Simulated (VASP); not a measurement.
**HfN: single point with PBEsol**

The system is HfN, a slab with vacuum.

```
Hf N
1.0
     3.18308    0.00000    0.00000
    -1.59154    2.75663    0.00000
     0.00000    0.00000   24.09640
Hf N
4 4
Direct
  0.33333 0.66667 0.31313
  0.00000 0.00000 0.41797
  0.66667 0.33333 0.52813
  0.33333 0.66667 0.64537
  0.66667 0.33333 0.36581
  0.33333 0.66667 0.47392
  0.00000 0.00000 0.57755
  0.66667 0.33333 0.67811
```

- Program: VASP 6.6.1
- Task: single point
- Functional: PBEsol
- Potentials or basis: VASP PAW PBE potentials, release 64 (Hf_pv, N)
- Cutoff: 640 eV
- k mesh: 12 × 12 × 1
- Occupations: gaussian, width 0.1 eV
- Spin: no spin polarisation

```yaml
Largest_force: 0.100 eV/Å
Band_gap_on_the_k_mesh: zero (bands 30 and 31 overlap by 0.20 eV)
```

Forces in eV/Å, atoms in the order of the input:
```
Hf   0.000  0.000  0.100
Hf   0.000  0.000 -0.018
Hf   0.000  0.000  0.014
Hf   0.000  0.000  0.006
N    0.000  0.000  0.019
N    0.000  0.000  0.004
N    0.000  0.000 -0.053
N    0.000  0.000 -0.073
```

Levels at points of the mesh, in eV from the Fermi level:
| k point | band 26 | band 27 | band 28 | band 29 | band 30 | band 31 | band 32 | band 33 | band 34 | band 35 |
| --- | --- | --- | --- | --- | --- | --- | --- | --- | --- | --- |
| (0.00, 0.00, 0.00) | -2.87 | -2.54 | -2.54 | -1.49 | -0.03 | 0.22 | 0.22 | 0.85 | 1.50 | 1.50 |
| (0.50, 0.00, 0.00) | -3.73 | -2.49 | -1.94 | -1.65 | -0.26 | 0.30 | 1.78 | 2.53 | 3.69 | 3.83 |

It took 17 min on 4 MPI ranks on Intel(R) Xeon(R) Platinum 8259CL CPU @ 2.50GHz (Skylake/Cascade Lake) (shared host), peak memory 0.5 GiB a rank.

Caveat: the PAW data sets were made with another functional, which shifts forces and pressure a little; spin-orbit coupling is left out, which moves the levels of the heavy elements.
